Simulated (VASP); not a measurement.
The system is SnO2.

```
Sn O
1.0
     4.82746    0.00000    0.00000
     0.00000    4.82746    0.00000
     0.00000    0.00000    3.23795
Sn O
2 4
Direct
  0.50000 0.50000 0.50000
  0.00000 0.00000 0.00000
  0.19313 0.80687 0.50000
  0.80687 0.19313 0.50000
  0.30687 0.30687 0.00000
  0.69313 0.69313 0.00000
```

Base run:

| Property | Result |
| --- | --- |
| Program | VASP 6.6.1 |
| Functional | r2SCAN |
| Potentials or basis | VASP PAW PBE potentials, release 64 (Sn_d, O) |
| Cutoff | 660 eV |
| k mesh | 6 × 6 × 9 |
| Occupations | fermi-dirac, width 0.01 eV |
| Spin | no spin polarisation |

Its results: band gap on the k mesh 1.36 eV; pressure -6.8 GPa; largest force 0.030 eV/Å.

Task: The run is repeated on the same cell with these changes: functional from r2SCAN to PBE; cutoff from 660 eV to 600 eV; k mesh from 6 × 6 × 9 to 4 × 4 × 6. What comes out?

Result: Band gap on the k mesh 0.68 eV; pressure 0.5 GPa; largest force 0.057 eV/Å.

Several settings changed at once.

Caveats: spin-orbit coupling is left out, which moves the levels of the heavy elements; the cell stands under tension (at least some runs); the PAW data sets were made with another functional, which shifts forces and pressure a little (at least some runs); semilocal functionals underestimate gaps, and a narrow one can read as zero (at least some runs).

Wall time of the runs with 6 atoms in the input: PBE single point, 84 s; r2SCAN single point, 8 min. They ran on one MPI rank of Intel Xeon 8259CL. Launch command: `mpirun -np 1 vasp_std > vasp.out`. This isn't a like-for-like benchmark. The hosts were shared with other jobs.
